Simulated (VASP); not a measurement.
Set up this calculation in VASP 6.6.1, as the native input.

```
Task                   : single point
Functional             : r2SCAN
Potentials or basis    : VASP PAW PBE potentials, release 64 (Hf_pv, Mo_sv)
Cutoff                 : 550 eV
k mesh                 : 20 × 20 × 12
Occupations            : gaussian, width 0.15 eV
Spin                   : no spin polarisation
Dipole correction      : no
Further INCAR settings : ALGO = Normal; EDIFF = 1e-06; NBANDS = 19
```

Crystal: HfMo.

```
Hf Mo
1.0
     1.67120   -2.47247    0.00000
     1.67120    2.47247    0.00000
     0.00000    0.00000    4.44701
Hf Mo
1 1
Direct
  0.00000 0.00000 0.00000
  0.50000 0.50000 0.50000
```

These files were run (other wordings do the same):

POSCAR

```
HfMo
1.0
    1.6712035000     -2.4724670000      0.0000000000
    1.6712035000      2.4724670000      0.0000000000
    0.0000000000      0.0000000000      4.4470110000
Hf Mo
1 1
Direct
    0.0000000000      0.0000000000      0.0000000000
    0.5000000000      0.5000000000      0.5000000000
```

INCAR.step1

```
SYSTEM = HfMo
PREC = Accurate ; ENCUT = 550
ISMEAR = 0 ; SIGMA = 0.15
LREAL = .False. ; LASPH = .True.
NELM = 120 ; NBANDS = 19
GGA = PE ; ALGO = Normal
EDIFF = 1E-5 ; LWAVE = .True.
LCHARG = .False. ; GGA_COMPAT = .False.
```

INCAR.step2

```
SYSTEM = HfMo
PREC = Accurate ; ENCUT = 550
EDIFF = 1E-6 ; ISMEAR = 0
SIGMA = 0.15 ; LREAL = .False.
LASPH = .True. ; NELM = 120
ALGO = Normal ; ISIF = 2
LWAVE = .False. ; LCHARG = .False.
METAGGA = R2SCAN ; LMIXTAU = .True.
NBANDS = 19 ; ISTART = 1
GGA_COMPAT = .False.
```

KPOINTS

```
regular mesh
0
Gamma
  20 20 12
  0 0 0
```

Potentials or basis: VASP PAW PBE potentials, release 64 (Hf_pv, Mo_sv).

Command:

```bash
$ cat potpaw_PBE.64/Hf_pv/POTCAR potpaw_PBE.64/Mo_sv/POTCAR > POTCAR
$ cp INCAR.step1 INCAR
$ mpirun -np 1 vasp_std > vasp.out
$ cp INCAR.step2 INCAR
$ mpirun -np 1 vasp_std > vasp.out
```

Results of the run:

- Pressure: -1.9 GPa
- Band gap on the k mesh: zero (bands 12 and 13 overlap by 2.71 eV)

Caveat: the PAW data sets were made with another functional, which shifts forces and pressure a little; spin-orbit coupling is left out, which moves the levels of the heavy elements.

Run time: 36 min on 1 thread of Intel Xeon 8259CL, on a shared host, peak memory 0.67 GiB.
